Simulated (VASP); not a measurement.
Input of a VASP 6.6.1 run:

File INCAR:

```
SYSTEM = ZrO2
PREC = Accurate
ENCUT = 520
EDIFF = 1E-7
ISMEAR = -1
SIGMA = 0.01
LREAL = .False.
LASPH = .True.
NELM = 120
ALGO = Normal
ISIF = 2
LWAVE = .False.
LCHARG = .False.
GGA = PE
IBRION = 2
NSW = 100
EDIFFG = -0.03
GGA_COMPAT = .False.
NELMIN = 4
```

KPOINTS

```
Automatic mesh
0
Gamma
  1 1 1
  0.25 0.25 0.25
```

File POSCAR:

```
ZrO2
1.0
   -3.6209944500      3.6209944500      5.2824380700
    3.6209944500     -3.6209944500      5.2824380700
    3.6209944500      3.6209944500     -5.2824380700
Zr O
8 16
Direct
    0.0000000000      0.0000000000      0.0000000000
    0.0000000000      0.5000000000      0.5000000000
    0.5000000000      0.0000000000      0.5000000000
    0.5000000000      0.5000000000      0.0000000000
    0.0000000000      0.0000000000      0.5000000000
    0.0000000000      0.5000000000      0.0000000000
    0.5000000000      0.0000000000      0.0000000000
    0.5000000000      0.5000000000      0.5000000000
    0.4035957100      0.1535957100      0.2500000000
    0.4035957100      0.6535957100      0.7500000000
    0.9035957100      0.1535957100      0.7500000000
    0.9035957100      0.6535957100      0.2500000000
    0.1535957100      0.4035957100      0.7500000000
    0.1535957100      0.9035957100      0.2500000000
    0.6535957100      0.4035957100      0.2500000000
    0.6535957100      0.9035957100      0.7500000000
    0.3464042900      0.0964042900      0.7500000000
    0.3464042900      0.5964042900      0.2500000000
    0.8464042900      0.0964042900      0.2500000000
    0.8464042900      0.5964042900      0.7500000000
    0.0964042900      0.3464042900      0.2500000000
    0.0964042900      0.8464042900      0.7500000000
    0.5964042900      0.3464042900      0.7500000000
    0.5964042900      0.8464042900      0.2500000000
```

Potentials or basis: VASP PAW PBE potentials, release 64 (Zr_sv, O).

Launch:

```console
$ cat potpaw_PBE.64/Zr_sv/POTCAR potpaw_PBE.64/O/POTCAR > POTCAR
$ mpirun -np 1 vasp_std > vasp.out
```

Problem. Predict the energy gained by relaxing.

Solution. 0.3 meV/atom.

The path:
| step | energy change (eV) | largest force (eV/Å) | pressure (GPa) |
| --- | --- | --- | --- |
| 1 | 0.0000 | 0.0744 | -0.62 |
| 2 | -0.0036 | 0.0497 | -0.81 |
| 3 | -0.0065 | 0.0016 | -1.17 |

Caveat: the k points lie up to 1.05 Å⁻¹ apart, too coarse for converged energies, forces and pressures.

Cost: the PBE relaxation behind this (24 atoms in its input) took 4.4 min of wall time on one MPI rank of virtual AMD Turin. The host was shared with other jobs.
